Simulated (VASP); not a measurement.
Write the native input for VASP 6.6.1 that does the following.

```yaml
Task: single point
Functional: LDA
Potentials_or_basis: VASP PAW LDA potentials, release 64 (Ni)
Cutoff: 520 eV
k_mesh: 11 × 11 × 15
Occupations: fermi-dirac, width 0.1 eV
Spin: no spin polarisation
Dipole_correction: no
Further_INCAR_settings: ALGO = Normal; EDIFF = 1e-06; NBANDS = 22
```

The structure of Ni lies in POSCAR:

```
Ni
1.0
    3.9886228360      0.0000000000      0.0000000000
   -1.9943114180      3.4542487021      0.0000000000
    0.0000000000      0.0000000000      2.3969676468
Ni
3
Direct
    1.0000000000      0.0000000000      0.0000000000
    0.3333333333      0.6666666667      0.5000000000
    0.6666666667      0.3333333333      0.5000000000
```

This isn't the form of Ni at room conditions, which is fcc.

One way to write it, as run:

INCAR

```
  PREC = Accurate
  ENCUT = 520
  EDIFF = 1E-6
  ISMEAR = -1
  SIGMA = 0.1
  LREAL = False
  LASPH = True
  NELM = 80
  ALGO = Normal
  ISIF = 2
  LWAVE = False
  LCHARG = True
  GGA = CA
  LELF = True
  LVHAR = True
  NBANDS = 22
```

KPOINTS

```
regular mesh
0
Gamma
  11 11 15
```

Potentials or basis: VASP PAW LDA potentials, release 64 (Ni).

Command:

```sh
$ cat potpaw_LDA.64/Ni/POTCAR > POTCAR
$ mpirun -np 1 vasp_std > vasp.out
```

Results of the run:

The pressure is -15.6 GPa. The band gap on the k mesh is zero (bands 15 and 16 overlap by 0.53 eV).

Caveat: the cell stands under tension; the run has no spin polarisation.

Run time: 2.4 min on 1 thread of Intel Xeon 8259CL (shared host), peak memory 0.19 GiB.
